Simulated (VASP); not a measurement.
Input of a VASP 6.6.1 run:

The input INCAR:

```
SYSTEM = ZnO
PREC     = Accurate       ! precision mode
ENCUT    = 600            ! plane-wave cutoff, eV
EDIFF    = 1E-6           ! SCF threshold, eV
ISMEAR   = 0              ! smearing method
SIGMA    = 0.05           ! smearing width, eV
LREAL    = .False.        ! projectors in reciprocal space
LASPH    = .True.         ! aspherical terms in the spheres
NELM     = 120            ! most SCF steps
ALGO     = Normal         ! electronic algorithm
ISIF     = 2              ! what is computed and relaxed
LWAVE    = .False.        ! write WAVECAR
LCHARG   = .False.        ! write CHGCAR
GGA      = PE             ! functional
NBANDS   = 26             ! bands
GGA_COMPAT= .False.
```

Contents of KPOINTS:

```
regular mesh
0
Gamma
  12 12 6
  0 0 0
```

POSCAR

```
ZnO
1.0
    3.2493987239      0.0000000000      0.0000000000
   -1.6246993619      2.8140618419      0.0000000000
    0.0000000000      0.0000000000      5.2038000000
Zn O
2 2
Direct
    0.3164455672      0.6582227836     -0.0029866014
    0.6497789005      0.3248894502      0.4970133986
    0.3333333333      0.6666666667      0.3821000000
    0.6666666667      0.3333333333      0.8821000000
```

Potentials or basis: VASP PAW PBE potentials, release 64 (Zn, O).

Launch:

```sh
$ cat potpaw_PBE.64/Zn/POTCAR potpaw_PBE.64/O/POTCAR > POTCAR
$ mpirun -np 1 vasp_std > vasp.out
```

(1) Predict the largest force.

(2) What does it give for the band gap on the k mesh?

(3) Estimate the pressure.

Answers

(1) 0.455 eV/Å.

(2) 0.80 eV.

(3) 6.1 GPa.

Caveat: the cell differs from its parent crystal (all Zn atoms moved +0.050 Å, as atom 1 towards its neighbour atom 4 (O) at 1.974 Å); the cell stands under pressure; semilocal functionals underestimate gaps, and a narrow one can read as zero.

The PBE single point behind this (4 atoms in its input) took 8.1 min (wall time) on one MPI rank of virtual AMD Turin. The host was shared, so the time is rough.
